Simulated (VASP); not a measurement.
Crystal: Ti3Se.

```
CELL_PARAMETERS angstrom
-1.99123 1.99123 4.44795
1.99123 -1.99123 4.44795
1.99123 1.99123 -4.44795
ATOMIC_POSITIONS crystal
Ti 0.50000 0.50000 0.00000
Ti 0.25000 0.75000 0.50000
Ti 0.75000 0.25000 0.50000
Se 0.00000 0.00000 0.00000
```

- Program: VASP 6.6.1
- Task: relaxation of cell and atoms
- Functional: PBE
- Potentials or basis: VASP PAW PBE potentials, release 64 (Ti_sv, Se)
- Cutoff: 600 eV
- k mesh: 6 × 6 × 6
- Occupations: gaussian, width 0.1 eV
- Spin: collinear spin
- Starting moments: [0.48, 0.21, 0.21, 0.0] μB

At the start: pressure -7.3 GPa; volume 17.64 Å³/atom.

**Question.** How do energy, volume and symmetry change on relaxing?

**Answer.** Over 6 steps the energy falls by 34.5 meV/atom and the volume is 16.24 Å³/atom (-7.9 %); space group I4/mmm (No. 139, to 0.1 Å) before and after; moment 0.95 μB per cell.

Step by step:
```csv
step,energy change (eV),largest force (eV/Å),pressure (GPa),volume (Å³)
1,0.0000,0.0000,-7.30,70.54
2,-0.1029,0.0000,4.49,62.65
3,-0.1354,0.0000,0.01,65.06
4,-0.1354,0.0000,0.18,64.96
5,-0.1366,0.0000,0.21,64.96
6,-0.1379,0.0000,0.22,64.95
```

Final structure:
```cif
data_structure
_symmetry_space_group_name_H-M 'P 1'
_symmetry_Int_Tables_number 1
_cell_length_a 5.1611
_cell_length_b 5.1611
_cell_length_c 5.1611
_cell_angle_alpha 136.217
_cell_angle_beta 136.217
_cell_angle_gamma 63.644
_cell_volume 64.95
loop_
_atom_site_label
_atom_site_type_symbol
_atom_site_fract_x
_atom_site_fract_y
_atom_site_fract_z
_atom_site_occupancy
Ti1 Ti 0.50000 0.50000 0.00000 1
Ti2 Ti 0.25000 0.75000 0.50000 1
Ti3 Ti 0.75000 0.25000 0.50000 1
Se1 Se 0.00000 0.00000 0.00000 1
```

Caveat: a moment this small can come from the mesh or the smearing.

The PBE cell relaxation behind this (4 atoms in its input) took 24 min on one MPI rank of AMD EPYC (Zen 3). The command was `mpirun -np 1 vasp_std > vasp.out`. The host was shared with other jobs.
